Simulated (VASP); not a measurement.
# BP in VASP: further runs

The runs below take BP through single point, with PBE, r2SCAN.

All numbers are computed with VASP 6.6.1; they aren't measurements. Logs are shortened: lines on timing, memory, paths and dates and some standing lists are left out, and cuts for length are marked.

## (1) The cell of the first run

Symmetry: F-43m, No. 216, cubic system. Conventional cell: a = 4.638 Å, b = 4.638 Å, c = 4.638 Å, α = 90.00°, β = 90.00°, γ = 90.00°. Within 2.7 Å of B (site symmetry -43m) lie 4 P at 2.01 Å. Within 2.7 Å of P (site symmetry -43m) lie 4 B at 2.01 Å.

## (2) Single point, PBE (volume scaled by 1.06)

File INCAR:

```
PREC = Accurate ; ENCUT = 520
EDIFF = 1E-7 ; ISMEAR = 0
SIGMA = 0.02 ; LREAL = F
LASPH = T ; NELM = 80
ALGO = Normal ; ISIF = 2
LWAVE = F ; LCHARG = F
GGA = PE ; NBANDS = 11
```

File KPOINTS:

```
regular mesh
0
Gamma
  10 10 10
```

File POSCAR:

```
BP
1.0
    0.0000000000      2.3187704110      2.3187704110
    2.3187704110      0.0000000000      2.3187704110
    2.3187704110      2.3187704110      0.0000000000
B P
1 1
Direct
    0.5000000000      0.5000000000      0.5000000000
    0.7500000000      0.7500000000      0.7500000000
```

Potentials or basis: VASP PAW PBE potentials, release 64 (B, P).

Launch:

```bash
$ cat potpaw_PBE.64/B/POTCAR potpaw_PBE.64/P/POTCAR > POTCAR
$ mpirun -np 1 vasp_std > vasp.out
```

OUTCAR:

```text
PREC = Accurate
   ENCUT = 520
   EDIFF = 1E-7
   ISMEAR = 0
   LREAL = F
   LASPH = T
   NELM = 80
   ISIF = 2
   GGA = PE

 ion  position               nearest neighbor table
   1  0.500  0.500  0.500-   2 2.01   2 2.01   2 2.01   2 2.01
   2  0.750  0.750  0.750-   1 2.01   1 2.01   1 2.01   1 2.01

  LATTYP: Found a face centered cubic cell.
 ALAT       =     4.6375408220

  Lattice vectors:

 A1 = (   0.0000000000,   2.3187704110,   2.3187704110)
 A2 = (   2.3187704110,   0.0000000000,   2.3187704110)
 A3 = (   2.3187704110,   2.3187704110,   0.0000000000)

Analysis of symmetry for initial positions (statically):
=====================================================================
 Subroutine PRICEL returns:
 Original cell was already a primitive cell.

 Routine SETGRP: Setting up the symmetry group for a
 face centered cubic supercell.

 Subroutine GETGRP returns: Found 24 space group operations
 (whereof 24 operations were pure point group operations)
 out of a pool of 48 trial point group operations.

The static configuration has the point symmetry T_d .

Analysis of symmetry for dynamics (positions and initial velocities):
=====================================================================
 Subroutine PRICEL returns:
 Original cell was already a primitive cell.

 Routine SETGRP: Setting up the symmetry group for a
 face centered cubic supercell.

 Subroutine GETGRP returns: Found 24 space group operations
 (whereof 24 operations were pure point group operations)
 out of a pool of 48 trial point group operations.

The dynamic configuration has the point symmetry T_d .

 Subroutine INISYM returns: Found 24 space group operations
 (whereof 24 operations are pure point group operations),
 and found     1 'primitive' translations

----------------------------------------------------------------------------------------

                                     Primitive cell

  volume of cell :      24.9346

  direct lattice vectors                    reciprocal lattice vectors
     0.000000000  2.318770411  2.318770411    -0.215631525  0.215631525  0.215631525
     2.318770411  0.000000000  2.318770411     0.215631525 -0.215631525  0.215631525
     2.318770411  2.318770411  0.000000000     0.215631525  0.215631525 -0.215631525

  length of vectors
     3.279236563  3.279236563  3.279236563     0.373484757  0.373484757  0.373484757

  position of ions in fractional coordinates (direct lattice)
     0.500000000  0.500000000  0.500000000
     0.750000000  0.750000000  0.750000000

  ion indices of the primitive-cell ions
   primitive index   ion index
                 1           1
                 2           2

----------------------------------------------------------------------------------------

 KPOINTS: regular mesh

Automatic generation of k-mesh.
 Grid dimensions read from file:
 generate k-points for:   10   10   10

 Generating k-lattice:

  Cartesian coordinates                     Fractional coordinates (reciprocal lattice)
    -0.021563153  0.021563153  0.021563153     0.100000000  0.000000000  0.000000000
     0.021563153 -0.021563153  0.021563153     0.000000000  0.100000000  0.000000000
     0.021563153  0.021563153 -0.021563153     0.000000000  0.000000000  0.100000000

  Length of vectors
     0.037348476  0.037348476  0.037348476

  Shift w.r.t. Gamma in fractional coordinates (k-lattice)
     0.000000000  0.000000000  0.000000000

 Subroutine IBZKPT returns following result:
 ===========================================

 Found     47 irreducible k-points:

 Following reciprocal coordinates:
            Coordinates               Weight
  0.000000  0.000000  0.000000      1.000000
  0.100000  0.000000  0.000000      8.000000
  0.200000  0.000000  0.000000      8.000000
  0.300000  0.000000  0.000000      8.000000
  0.400000  0.000000  0.000000      8.000000
  0.500000  0.000000  0.000000      4.000000
[... 16 lines left out ...]
  0.300000  0.300000  0.000000      6.000000
  0.400000  0.300000  0.000000     24.000000
 [... further k-points ...]
   k-points           NKPTS =     47   k-points in BZ     NKDIM =     47   number of bands    NBANDS=     11
   number of dos      NEDOS =    301   number of ions     NIONS =      2
   total plane-waves  NPLWV =  13824
   dimension x,y,z NGX =    24 NGY =   24 NGZ =   24
   dimension x,y,z NGXF=    48 NGYF=   48 NGZF=   48
   ions per type =               1   1
   NGX,Y,Z   is equivalent  to a cutoff of  12.17, 12.17, 12.17 a.u.
   NGXF,Y,Z  is equivalent  to a cutoff of  24.33, 24.33, 24.33 a.u.
 SYSTEM =  unknown system
   PREC   = accura    normal or accurate (medium, high low for compatibility)
   ISTART =      0    job   : 0-new  1-cont  2-samecut
   ICHARG =      2    charge: 1-file 2-atom 10-const
   ISPIN  =      1    spin polarized calculation?
   LNONCOLLINEAR =      F non collinear calculations
   LSORBIT =      F    spin-orbit coupling
   LASPH  =      T    aspherical Exc in radial PAW
   ENCUT  =  520.0 eV  38.22 Ry    6.18 a.u.   6.10  6.10  6.10*2*pi/ulx,y,z
   NELM   =     80;   NELMIN=  2; NELMDL= -5     # of ELM steps
   EDIFF  = 0.1E-06   stopping-criterion for ELM
   LREAL  =      F    real-space projection
   EDIFFG = 0.1E-05   stopping-criterion for IOM
   NSW    =      0    number of steps for IOM
   IBRION =     -1    ionic relax: 0-MD 1-quasi-New 2-CG
   NFREE  =      0    steps in history (QN), initial steepest desc. (CG)
   ISIF   =      2    stress and relaxation
   ISYM   =      2    0-nonsym 1-usesym 2-fastsym
   POTIM  = 0.5000    time-step for ionic-motion
   TEBEG  =    0.0;   TEEND  =   0.0 temperature during run
   PSTRESS=    0.0 pullay stress
   NELECT =       8.0000    total number of electrons
   NUPDOWN=      -1.0000    fix difference up-down
   EMIN   =  10.00;   EMAX   =-10.00  energy-range for DOS
   EFERMI =   0.00;   METHOD = LEGACY
   ISMEAR =     0;   SIGMA  =   0.02  broadening in eV -4-tet -1-fermi 0-gaus
   EFERMI_NEDOS =   21; number of points for ismear=-14 and -15
   IALGO  =     38    algorithm
   IMIX   =      4    mixing-type and parameters
     AMIX     =   0.40;   BMIX     =  1.00
     AMIX_MAG =   1.60;   BMIX_MAG =  1.00
  volume/ion in A,a.u.               =      12.47        84.13
  Fermi-wavevector in a.u.,A,eV,Ry     =   1.120737  2.117886 17.089620  1.256052
  Thomas-Fermi vector in A             =   2.257386
   LORBIT       =      0    0 simple, 1 ext, 2 COOP (PROOUT), +10 PAW based schemes
   GGA     = PE    functional components
   LHFCALC =     F    Hartree Fock is set to
   AEXX    =    0.0000 exact exchange contribution
   IVDW    =     0    specifies the selected vdW correction
   LEPSILON=     F    determine dielectric tensor
   LRPA    =     F    only Hartree local field effects (RPA)
 non-spin polarized calculation
 Gauss-broadening in eV      SIGMA  =   0.02
  energy-cutoff  :      520.00
  volume of cell :       24.93
 maximum number of plane-waves:       692
   NGX = 13   NGY = 13   NGZ = 13

 number of electron       7.9999999 magnetization

 Free energy of the ion-electron system (eV)
  ---------------------------------------------------
  ext. energy  EPLUGINS =         0.00000000
  ---------------------------------------------------
  free energy    TOTEN  =       -12.89085981 eV

  energy without entropy =      -12.89085981  energy(sigma->0) =      -12.89085981

 E-fermi :   6.8228     XC(G=0): -10.6288

 val. band max:        6.6794946083   @ k =   0.0000   0.0000   0.0000
 cond. band min:       8.0052840743   @ k =   0.4000   0.4000   0.0000
 fundamental gap:      1.3257894660
 Fermi energy:         6.8228067490

 k-point     1 :       0.0000    0.0000    0.0000
  band No.  band energies     occupation
      1      -8.2115      2.00000
      2       6.6795      2.00000
      3       6.6795      2.00000
      4       6.6795      2.00000
      5       9.9923      0.00000
      6       9.9923      0.00000
      7       9.9923      0.00000
      8      13.0842      0.00000
      9      17.7718      0.00000
     10      18.6286      0.00000
     11      18.6286      0.00000

 k-point     2 :       0.1000    0.0000    0.0000
  band No.  band energies     occupation
      1      -8.0410      2.00000
      2       5.4216      2.00000
      3       6.4020      2.00000
      4       6.4020      2.00000
      5      10.3597      0.00000
      6      10.3765      0.00000
      7      10.3765      0.00000
      8      13.6732      0.00000
      9      17.9852      0.00000
     10      17.9852      0.00000
     11      18.3077      0.00000

 k-point     3 :       0.2000    0.0000    0.0000
  band No.  band energies     occupation
      1      -7.5367      2.00000
      2       3.1750      2.00000
      3       5.8710      2.00000
      4       5.8710      2.00000
      5      10.4388      0.00000
      6      11.0696      0.00000
      7      11.0696      0.00000
      8      15.0210      0.00000
      9      17.4089      0.00000
     10      17.4089      0.00000
     11      19.1478      0.00000

 k-point     4 :       0.3000    0.0000    0.0000
  band No.  band energies     occupation
      1      -6.7309      2.00000
      2       0.9270      2.00000
      3       5.4028      2.00000
      4       5.4028      2.00000
      5      10.2797      0.00000
      6      11.4270      0.00000
      7      11.4270      0.00000
      8      16.1794      0.00000
      9      17.9173      0.00000
     10      17.9173      0.00000
     11      19.3293      0.00000
[... 239 lines left out ...]
 k-point    22 :      -0.2000    0.2000    0.0000
  band No.  band energies     occupation
      1      -6.4557      2.00000
      2       1.5822      2.00000
      3       2.7588      2.00000
      4       5.4922      2.00000
      5      10.9837      0.00000
      6      11.8294      0.00000
      7      12.7898      0.00000
      8      14.5730      0.00000
      9      16.1340      0.00000
     10      19.8274      0.00000
     11      21.6626      0.00000

 k-point    23 :       0.3000    0.3000    0.0000
  band No.  band energies     occupation
      1      -6.2145      2.00000
      2       1.9119      2.00000
      3       3.6475      2.00000
      4       3.6475      2.00000
      5       8.2544      0.00000
      6      10.6069      0.00000
      7      15.1455      0.00000
      8      15.1455      0.00000
      9      18.9146      0.00000
     10      20.7801      0.00000
     11      22.4321      0.00000

 k-point    24 :       0.4000    0.3000    0.0000
  band No.  band energies     occupation
      1      -5.4423      2.00000
      2       0.6601      2.00000
      3       2.8717      2.00000
      4       3.3668      2.00000
      5       8.5402      0.00000
      6      10.3149      0.00000
      7      15.6911      0.00000
      8      15.7619      0.00000
      9      19.9351      0.00000
     10      21.5821      0.00000
     11      22.8453      0.00000

 [... further k-points ...]
[... 5 lines left out ...]
  --------------------------------------------------------------------------------------
  -------------------------------------------------------------------------------------
  Total       -1.3406621     -1.3406621     -1.3406621      0.0000000      0.0000000     -0.0000000
  in kB      -86.1443270    -86.1443270    -86.1443270      0.0000000      0.0000000     -0.0000000
  external PRESSURE =     -86.1443270 kB  Pullay stress =       0.0000000 kB

 VOLUME and BASIS-vectors are now :
 -----------------------------------------------------------------------------
  energy-cutoff  :      520.00
  volume of cell :       24.93
      direct lattice vectors                 reciprocal lattice vectors
     0.000000000  2.318770411  2.318770411    -0.215631525  0.215631525  0.215631525
     2.318770411  0.000000000  2.318770411     0.215631525 -0.215631525  0.215631525
     2.318770411  2.318770411  0.000000000     0.215631525  0.215631525 -0.215631525

 POSITION                                       TOTAL-FORCE (eV/Angst)
 -----------------------------------------------------------------------------------
      2.31877      2.31877      2.31877         0.000000      0.000000     -0.000000
      3.47816      3.47816      3.47816        -0.000000     -0.000000      0.000000
 -----------------------------------------------------------------------------------
    total drift:                                0.000000      0.000000      0.000000

  FREE ENERGIE OF THE ION-ELECTRON SYSTEM (eV)
  ---------------------------------------------------
  free  energy   TOTEN  =       -12.8908598137 eV

  energy  without entropy=      -12.8908598137  energy(sigma->0) =      -12.89085981
```

Wall time 14 s (1 thread of Intel Xeon 8259CL, shared host); peak memory 0.14 GiB.

Results:

```yaml
Free_energy: -12.8909 eV
Pressure: -8.6 GPa
Band_gap_on_the_k_mesh: 1.33 eV, indirect (least direct gap 3.31 eV)
```

## (3) Single point, PBE (volume scaled by 1.10)

File INCAR:

```
  ALGO = Normal
  EDIFF = 1E-6
  ENCUT = 520
  GGA = PE
  ISIF = 2
  ISMEAR = 0
  LASPH = T
  LCHARG = F
  LREAL = F
  LWAVE = F
  NBANDS = 11
  NELM = 100
  PREC = Accurate
  SIGMA = 0.02
```

File KPOINTS:

```
k-points
0
Gamma
  10 10 10
```

File POSCAR:

```
BP
1.0
    0.0000000000      2.3475779580      2.3475779580
    2.3475779580      0.0000000000      2.3475779580
    2.3475779580      2.3475779580      0.0000000000
B P
1 1
Direct
    0.5000000000      0.5000000000      0.5000000000
    0.7500000000      0.7500000000      0.7500000000
```

Potentials or basis: VASP PAW PBE potentials, release 64 (B, P).

Launch:

```bash
$ cat potpaw_PBE.64/B/POTCAR potpaw_PBE.64/P/POTCAR > POTCAR
$ mpirun -np 1 vasp_std > vasp.out
```

OUTCAR:

```text
EDIFF = 1E-6
   ENCUT = 520
   GGA = PE
   ISIF = 2
   ISMEAR = 0
   LASPH = T
   LREAL = F
   NELM = 100
   PREC = Accurate

 ion  position               nearest neighbor table
   1  0.500  0.500  0.500-   2 2.03   2 2.03   2 2.03   2 2.03
   2  0.750  0.750  0.750-   1 2.03   1 2.03   1 2.03   1 2.03

  LATTYP: Found a face centered cubic cell.
 ALAT       =     4.6951559160

  Lattice vectors:

 A1 = (   0.0000000000,   2.3475779580,   2.3475779580)
 A2 = (   2.3475779580,   0.0000000000,   2.3475779580)
 A3 = (   2.3475779580,   2.3475779580,   0.0000000000)
[... 513 lines left out ...]
      7      15.0212      0.00000
      8      15.1230      0.00000
      9      19.1137      0.00000
     10      20.9732      0.00000
     11      21.9576      0.00000

 [... further k-points ...]
[... 5 lines left out ...]
  --------------------------------------------------------------------------------------
  -------------------------------------------------------------------------------------
  Total       -2.0997114     -2.0997114     -2.0997114      0.0000000      0.0000000     -0.0000000
  in kB     -130.0110065   -130.0110065   -130.0110065      0.0000000      0.0000000     -0.0000000
  external PRESSURE =    -130.0110065 kB  Pullay stress =       0.0000000 kB

 VOLUME and BASIS-vectors are now :
 -----------------------------------------------------------------------------
  energy-cutoff  :      520.00
  volume of cell :       25.88
      direct lattice vectors                 reciprocal lattice vectors
     0.000000000  2.347577958  2.347577958    -0.212985472  0.212985472  0.212985472
     2.347577958  0.000000000  2.347577958     0.212985472 -0.212985472  0.212985472
     2.347577958  2.347577958  0.000000000     0.212985472  0.212985472 -0.212985472

 POSITION                                       TOTAL-FORCE (eV/Angst)
 -----------------------------------------------------------------------------------
      2.34758      2.34758      2.34758        -0.000000     -0.000000     -0.000000
      3.52137      3.52137      3.52137         0.000000      0.000000      0.000000
 -----------------------------------------------------------------------------------
    total drift:                                0.000000      0.000000      0.000000

  FREE ENERGIE OF THE ION-ELECTRON SYSTEM (eV)
  ---------------------------------------------------
  free  energy   TOTEN  =       -12.8273824441 eV

  energy  without entropy=      -12.8273824441  energy(sigma->0) =      -12.82738244
```

stdout:

```text
POSCAR found type information on POSCAR B P
 POSCAR found :  2 types and       2 ions
 scaLAPACK will be used
 LDA part: xc-table for (Slater+PW92), standard interpolation
 POSCAR, INCAR and KPOINTS ok, starting setup
 FFT: planning ... GRIDC
 FFT: planning ... GRID_SOFT
 FFT: planning ... GRID
 WAVECAR not read
 entering main loop
```

Wall time 31 s (1 thread of Intel Xeon 8259CL, shared host); peak memory 0.15 GiB.

Results:

| Quantity | Value |
| --- | --- |
| Free energy | -12.8274 eV |
| Pressure | -13.0 GPa |
| Band gap on the k mesh | 1.37 eV, indirect (least direct gap 3.27 eV) |

Levels at points of the mesh, in eV from the valence-band top:
```csv
k point,band 2,band 3,band 4,band 5,band 6,band 7
"(0.00, 0.00, 0.00)",0.00,0.00,0.00,3.27,3.27,3.27
"(0.50, 0.00, 0.00)",-8.33,-1.63,-1.63,3.19,4.64,4.64
"(0.50, 0.50, 0.00)",-8.07,-3.75,-3.75,1.52,1.76,11.19
```

 A k mesh can miss the band edges.

(Continued in part 2 of 2.)
